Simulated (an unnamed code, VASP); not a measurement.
## Ca3WN4: VASP beside the unnamed code

```
CELL_PARAMETERS angstrom
5.02145 0.00000 0.00000
0.00000 5.02145 0.00000
0.00000 0.00000 5.02145
ATOMIC_POSITIONS crystal
Ca 0.50000 0.00000 0.00000
Ca 0.00000 0.50000 0.00000
Ca 0.00000 0.00000 0.50000
W 0.50000 0.50000 0.50000
N 0.00000 0.50000 0.50000
N 0.50000 0.00000 0.50000
N 0.50000 0.50000 0.00000
N 0.00000 0.00000 0.00000
```

Alike in both runs: task relaxation of cell and atoms; functional PBE; k mesh 4 × 4 × 4; occupations gaussian, width 0.1 eV; no spin polarisation.

```csv
,VASP,unnamed code
version,VASP 6.6.1,unnamed code
potentials or method,"VASP PAW PBE potentials, release 64 (Ca_sv, W_sv, N), cutoff 600 eV","scalar-relativistic, plane waves, PAW"
valence electrons in the cell,64,64
```

The unnamed code gave:

| Property | Result |
| --- | --- |
| gap on the k mesh at the Fermi level, each at its own relaxed structure (eV) | none |
| relaxed volume (Å³/atom) | 12.66 |
| relaxed length of the cell vector where the two differ most in proportion (Å) | 4.661 |

Question: Estimate VASP's values.

Answer: gap on the k mesh at the Fermi level, each at its own relaxed structure (eV): none; relaxed volume (Å³/atom): 12.70; relaxed length of the cell vector where the two differ most in proportion (Å): 4.666.

A gap of «none» marks a metal or a gap that the smearing closes.

Spin-orbit coupling is off throughout. Noted on VASP's run: the volume moved by over 15 %.

Time and hardware:

- unnamed code: 22 s of wall time on 1 thread of an Arm Neoverse V1, started by `dft run input.yaml --threads 1 --pin off --max-ram 2048MiB --backend cpu --events-out ev --progress --plain --runs-dir out`.

Each time is that of a single run on a host shared with other jobs, which can slow it. The unnamed code's time covers its whole relaxation, of 6 steps. The unnamed code was a development build.
